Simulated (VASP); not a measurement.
Runs of VASP 6.6.1 on Pd. The structure is that of space group P6_3/mmc (No. 194), or close to it. The cells are those of the table. This isn't the form of Pd at room conditions, which is fcc.

```csv
task,cell,k mesh,cutoff (eV),gap on the mesh (eV),pressure (GPa)
single point,"a = 2.786, b = 2.786, c = 9.100 Å, angles 90.0, 90.0, 120.0°, 4 atoms",6 × 6 × 2,520,none,(a)
relaxation of cell and atoms,"relaxed from a = 2.786, b = 2.786, c = 9.100 Å, angles 90.0, 90.0, 120.0°, 4 atoms",12 × 12 × 2,600,-,-0.2
single point,"a = 2.736, b = 2.736, c = 8.986 Å, angles 90.0, 90.0, 120.0°, 4 atoms",12 × 12 × 2,520,none,-0.2
single point,"a = 2.732, b = 2.732, c = 9.021 Å, angles 90.0, 90.0, 120.0°, 4 atoms",18 × 18 × 6,520,none,-0.3
```

Alike in all rows: level PBEsol; potentials or basis VASP PAW PBE potentials, release 64 (Pd); no spin polarisation; smearing gaussian 0.1 eV.

**Question.** Estimate the missing entries.

**Answer.** (a) -9.7.

Caveats: some runs use coarse meshes; the PAW data sets were made with another functional, which shifts forces and pressure a little; the highest band is partly filled, so the run has too few bands (at least some runs).

A k mesh can miss the band edges, and the runs leave out spin-orbit coupling on Pd.

A gap of «none» marks levels without a gap at the run's occupations.

Wall times with 4 atoms in the input: PBEsol single point (3 runs), 23 s to 1.8 min each; PBEsol cell relaxation, 94 s. They ran on one MPI rank of Intel Xeon 6975P-C (Granite Rapids). Launch command: `mpirun -np 1 vasp_std > vasp.out`. Each time covers all that its run computed. The hosts were shared with other jobs.
